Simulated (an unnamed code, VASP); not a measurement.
# One calculation of AlIn2Sb3, two programs

```
CELL_PARAMETERS angstrom
4.59166 0.00000 0.00000
-2.29583 3.97649 0.00000
0.00000 0.00000 11.26543
ATOMIC_POSITIONS crystal
Al 0.33333 0.66667 0.66704
In 0.00000 0.00000 0.99411
In 0.66667 0.33333 0.33790
Sb 0.00000 0.00000 0.73884
Sb 0.33333 0.66667 0.42797
Sb 0.66667 0.33333 0.08414
```

Alike in both runs: functional PBE; k mesh 12 × 12 × 4; occupations gaussian, width 0.1 eV; no spin polarisation.

The unnamed code relaxed the structure, and its values are those at the end. VASP's run is a single point on that final structure, the one shown.

```csv
,VASP,unnamed code
version,VASP 6.6.1,unnamed code
potentials or method,"VASP PAW PBE potentials, release 64 (Al, In_d, Sb), cutoff 520 eV","scalar-relativistic, plane waves, PAW"
valence electrons in the cell,44,74
```

|  | VASP | unnamed code | unnamed code less VASP |
| --- | --- | --- | --- |
| gap on the k mesh at the Fermi level (eV) | none | none | - |
| pressure (GPa) | 0.0 | 0.0 | -0.03 |
| rms of the force components (eV/Å) | 0.004 | 0.001 | -0.0034 |

A gap of «none» marks a metal or a gap that the smearing closes. VASP's potentials hold 44 valence electrons a cell and the unnamed code's 74, so a difference there can come from the potentials and not from the codes.

Neither program's run includes spin-orbit coupling.

How long it took:

|  | unnamed code | VASP |
| --- | --- | --- |
| wall time | 201 s | not given |
| run on | 1 thread | 1 core |
| processor | Arm Neoverse V2 | Intel Xeon Platinum 8259CL (Skylake/Cascade Lake) |
| launch command | `dft run input.yaml --threads 1 --pin off --max-ram 2560MiB --backend cpu --events-out ev --progress --plain --runs-dir out` | `mpirun -np 1 vasp_std > vasp.out` |

Each time is that of a single run on a host shared with other jobs, which can slow it. The unnamed code's time covers its whole relaxation, of 4 steps. The unnamed code was a development build.
